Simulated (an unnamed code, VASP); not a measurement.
## TaMo2C3: VASP beside the unnamed code

The input INCAR:

```
SYSTEM = TaMo2C3
PREC = Accurate ; ENCUT = 600
EDIFF = 1E-6 ; ISMEAR = 0
SIGMA = 0.1 ; LREAL = .False.
LASPH = .True. ; NELM = 200
ALGO = Normal ; ISIF = 2
LWAVE = .False. ; LCHARG = .False.
ISPIN = 2 ; MAGMOM = 0 1 1 0 0 0
LORBIT = 11 ; LMAXMIX = 4
GGA = PE ; NBANDS = 38
GGA_COMPAT = .False.
```

KPOINTS

```
regular mesh
0
Gamma
  6 6 6
  0 0 0
```

Contents of POSCAR:

```
TaMo2C3
1.0
    2.3605093022      1.3628406811      5.1843947076
   -2.3605093022      1.3628406811      5.1843947076
    0.0000000000     -2.7256813621      5.1843947076
Ta Mo C
1 2 3
Direct
    0.1836229271      0.1836229271      0.1836229271
    0.4499784814      0.4499784814      0.4499784814
    0.6126946045      0.6126946045      0.6126946045
    0.4226761778      0.1076928515      0.4226761778
    0.1076928515      0.4226761778      0.4226761778
    0.4226761778      0.4226761778      0.1076928515
```

Input for the unnamed code:

```yaml
crystal:
  lattice:
    - [2.3605093022, 1.3628406811, 5.1843947076]
    - [-2.3605093022, 1.3628406811, 5.1843947076]
    - [0.0, -2.7256813621, 5.1843947076]
  atoms:
    - { symbol: Ta, position: [0.1836229271, 0.1836229271, 0.1836229271] }
    - { symbol: Mo, position: [0.4499784814, 0.4499784814, 0.4499784814], spin: 1.0 }
    - { symbol: Mo, position: [0.6126946045, 0.6126946045, 0.6126946045], spin: 1.0 }
    - { symbol: C, position: [0.4226761778, 0.1076928515, 0.4226761778] }
    - { symbol: C, position: [0.1076928515, 0.4226761778, 0.4226761778] }
    - { symbol: C, position: [0.4226761778, 0.4226761778, 0.1076928515] }
basis:
  ecutwfc: 420
kpoints:
  mp_grid: { grid: [6, 6, 6] }
hamiltonian:
  xc: pbe
scf:
  occupations: { method: gaussian, width: 0.1 }
  lower_state_search: "off"
output:
  forces: true
  stress: true
  eigenvalues: true
  populations: true
magnetization:
  spin_polarized: true
```

Alike in both runs: task single point; functional PBE; k mesh 6 × 6 × 6; occupations gaussian, width 0.1 eV; collinear spin.

```csv
,VASP,unnamed code
version,VASP 6.6.1,unnamed code
potentials or method,"VASP PAW PBE potentials, release 64 (Ta_pv, Mo_sv, C)","scalar-relativistic, plane waves, PAW"
plane-wave cutoff (eV),600,420
valence electrons in the cell,51,53
```

|  | VASP | unnamed code | unnamed code less VASP |
| --- | --- | --- | --- |
| gap on the k mesh at the Fermi level (eV) | none | none | - |
| pressure (GPa) | 0.2 | 0.0 | -0.15 |
| traceless stress, the component that is largest in VASP (GPa) | 0.22 | 0.11 | -0.105 |
| rms of the force components (eV/Å) | 0.052 | 0.005 | -0.0467 |
| net moment per atom (μB) | 0.00 | 0.00 | 0.000 |

Atom by atom the forces differ by 0.048 eV/Å (rms over components). A gap of «none» marks a metal or a gap that the smearing closes. VASP's potentials hold 51 valence electrons a cell and the unnamed code's 53, so a difference there can come from the potentials and not from the codes. The unnamed code's warnings: seeded moment not kept.

Spin-orbit coupling is off throughout.

How long it took:

- unnamed code: 50 s of wall time on 1 thread of an Intel Xeon Platinum 8259CL (Skylake/Cascade Lake), started by `dft run input.yaml --threads 1 --pin off --max-ram 2560MiB --backend cpu --events-out ev --progress --plain --runs-dir out`.

Each time is that of a single run on a host shared with other jobs, which can slow it. A run may also have computed things that aren't shown. The unnamed code was a development build. These times show the scale of the cost.
